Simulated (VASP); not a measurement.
Input of a VASP 6.6.1 run:

The input INCAR:

```
  PREC = Accurate
  ENCUT = 500
  EDIFF = 1E-6
  ISMEAR = -1
  SIGMA = 0.01
  LREAL = F
  LASPH = T
  NELM = 120
  ALGO = Normal
  ISIF = 2
  LWAVE = F
  LCHARG = F
  GGA = PE
  NBANDS = 20
  GGA_COMPAT = F
```

The input KPOINTS:

```
Automatic mesh
0
Gamma
  4 4 4
```

The input POSCAR:

```
SnSe2
1.0
    0.0000000000      3.4471119774      3.4471119774
    3.4471119774      0.0000000000      3.4471119774
    3.4471119774      3.4471119774      0.0000000000
Sn Se
1 2
Direct
    0.0000000000      0.0000000000      0.0000000000
    0.2500000000      0.2500000000      0.2500000000
    0.7500000000      0.7500000000      0.7500000000
```

Potentials or basis: VASP PAW PBE potentials, release 64 (Sn_d, Se).

Command:

```sh
$ cat potpaw_PBE.64/Sn_d/POTCAR potpaw_PBE.64/Se/POTCAR > POTCAR
$ mpirun -np 1 vasp_std > vasp.out
```

Problem. Predict the pressure.

Solution. 0.0 GPa.

Problem. Predict the band gap on the k mesh.

Solution. Zero (bands 13 and 14 overlap by 1.75 eV).

Caveat: the k points lie up to 0.39 Å⁻¹ apart, too coarse for converged energies and pressures of a metal; spin-orbit coupling is left out, which moves the levels of the heavy elements.

Timing: the PBE single point behind this (3 atoms in its input) took 20 s of wall time on one MPI rank of Intel Xeon 8481C. The host was shared with other jobs.
